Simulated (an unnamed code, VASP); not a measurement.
# One calculation of ScGa3, two programs

```xyz
4
Lattice="4.1769 0.0000 0.0000 0.0000 4.1769 0.0000 0.0000 0.0000 4.0950" Properties=species:S:1:pos:R:3 pbc="T T T"
Sc    0.0000    0.0000    0.0000
Ga    0.0000    2.0884    2.0475
Ga    2.0884    0.0000    2.0475
Ga    2.0884    2.0884    0.0000
```

Change from the starting cell: equal xx and yy strain of +2 %.

Alike in both runs: task single point; functional LDA; k mesh 9 × 9 × 9; occupations fermi-dirac, width 0.05 eV; no spin polarisation.

|  | VASP | unnamed code |
| --- | --- | --- |
| version | VASP 6.6.1 | unnamed code |
| potentials or method | VASP PAW LDA potentials, release 64 (Sc_sv, Ga_d), cutoff 520 eV | all-electron LAPW, scalar-relativistic |

The unnamed code gave:

| Quantity | Value |
| --- | --- |
| pressure (GPa) | -7.8 |
| traceless stress, the component that is largest in VASP (GPa) | 1.35 |

**Question.** Estimate VASP's values.

**Answer.** Pressure (GPa): -7.7; traceless stress, the component that is largest in VASP (GPa): 1.35.

LDA's correlation is that of Perdew and Zunger in VASP and of Perdew and Wang (1992) in the unnamed code. The unnamed code ran all-electron here, and VASP with PAW potentials.

Run times:

- unnamed code: 80 s of wall time on 1 thread of an Arm Neoverse V1, started by `dft run input.yaml --threads 1 --pin off --max-ram 4096MiB --backend cpu --events-out ev --progress --plain --runs-dir out`.

Each time is that of a single run on a shared host, so it is rough. A run may also have computed things that aren't shown. The unnamed code was a development build. These times show the scale of the cost.
